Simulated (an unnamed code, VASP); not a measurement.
TiSe2 in VASP and in the unnamed code

INCAR

```
  PREC = Accurate
  ENCUT = 400
  EDIFF = 1E-6
  ISMEAR = -5
  SIGMA = 0.1
  LREAL = F
  LASPH = T
  NELM = 120
  ALGO = Normal
  ISIF = 2
  LWAVE = F
  LCHARG = F
  LDIPOL = T
  IDIPOL = 3
  DIPOL = 0.5 0.5 0.295
  GGA = PE
  NBANDS = 19
  GGA_COMPAT = F
  NELMDL = -8
```

File KPOINTS:

```
regular mesh
0
Gamma
  6 6 1
```

Contents of POSCAR:

```
TiSe2
1.0
    3.5564984822      0.0000000000      0.0000000000
   -1.7782492411      3.0800180341      0.0000000000
    0.0000000000      0.0000000000     30.4902849928
Ti Se
1 2
Direct
    0.0000000000      0.0000000000      0.2951759881
    0.3333333333      0.6666666667      0.3450125327
    0.6666666667      0.3333333333      0.2453394435
```

Input for the unnamed code:

```yaml
crystal:
  lattice:
    - [3.5564984822, 0.0, 0.0]
    - [-1.7782492411, 3.0800180341, 0.0]
    - [0.0, 0.0, 30.4902849928]
  atoms:
    - { symbol: Ti, position: [0.0, 0.0, 0.2951759881] }
    - { symbol: Se, position: [0.3333333333, 0.6666666667, 0.3450125327] }
    - { symbol: Se, position: [0.6666666667, 0.3333333333, 0.2453394435] }
  periodic: [true, true, false]
kpoints:
  mp_grid: { grid: [6, 6, 1] }
hamiltonian:
  xc: pbe
scf:
  occupations: { method: tetrahedron }
  n_extra_bands: 4
output:
  forces: true
  stress: true
  eigenvalues: true
```

Alike in both runs: task single point; functional PBE; k mesh 6 × 6 × 1; occupations tetrahedron; no spin polarisation.

```csv
,VASP,unnamed code
version,VASP 6.6.1,unnamed code
potentials or method,"VASP PAW PBE potentials, release 64 (Ti_sv, Se)",plane waves
plane-wave cutoff (eV),400,420
valence electrons in the cell,24,44
```

The unnamed code gave:

```
rms of the force components (eV/Å) : 0.096
```

Problem. Estimate VASP's values.

Solution. rms of the force components (eV/Å): 0.102.

Atom by atom the forces differ by 0.006 eV/Å (rms over components). VASP's potentials hold 24 valence electrons a cell and the unnamed code's 44, so a difference there can come from the potentials and not from the codes. The unnamed code's warnings: band table not solved further, tetrahedron derivatives may miss energy slope.

Run times:

- unnamed code: 2.9 s of wall time on 4 threads of an Arm Neoverse N1, started by `dft run input.yaml --threads 4 --pin off --max-ram 4608MiB --backend cpu --events-out ev --progress --plain --runs-dir out`.

Each time is that of a single run on a shared host, so it is rough. A time includes anything else that the run computed. The unnamed code was a development build.
